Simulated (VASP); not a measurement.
Here is a VASP 6.6.1 calculation.

The input INCAR:

```
  ALGO = Normal
  EDIFF = 1E-6
  ENCUT = 500
  GGA = PE
  GGA_COMPAT = False
  ISIF = 2
  ISMEAR = 0
  LASPH = True
  LCHARG = True
  LELF = True
  LREAL = False
  LVHAR = True
  LWAVE = False
  NBANDS = 23
  NELM = 120
  PREC = Accurate
  SIGMA = 0.2
```

KPOINTS

```
k-points
0
Gamma
  5 5 4
```

File POSCAR:

```
CaB6
1.0
    5.0805442120      0.0000000000      0.0000000000
   -2.5402721060      4.3998803526      0.0000000000
    0.0000000000      0.0000000000      4.5206162801
Ca B
1 6
Direct
    0.0000000000      0.0000000000      0.0000000000
    0.3359548654      0.0000000000      0.5000000000
    0.0000000000      0.3359548654      0.5000000000
    0.6640451346      0.6640451346      0.5000000000
    0.6640451346      0.0000000000      0.5000000000
    0.0000000000      0.6640451346      0.5000000000
    0.3359548654      0.3359548654      0.5000000000
```

Potentials or basis: VASP PAW PBE potentials, release 64 (Ca_sv, B).

Run with:

```sh
$ cat potpaw_PBE.64/Ca_sv/POTCAR potpaw_PBE.64/B/POTCAR > POTCAR
$ mpirun -np 1 vasp_std > vasp.out
```

(1) Predict the pressure.

(2) What does it give for the largest force?

(3) Estimate the band gap on the k mesh.

Results:

(1) 0.2 GPa.

(2) 0.004 eV/Å.

(3) zero (bands 14 and 15 overlap by 1.92 eV).

Timing: the PBE single point behind this (7 atoms in its input) took 40 s on one MPI rank of Intel Xeon 8259CL. The host was shared with other jobs.
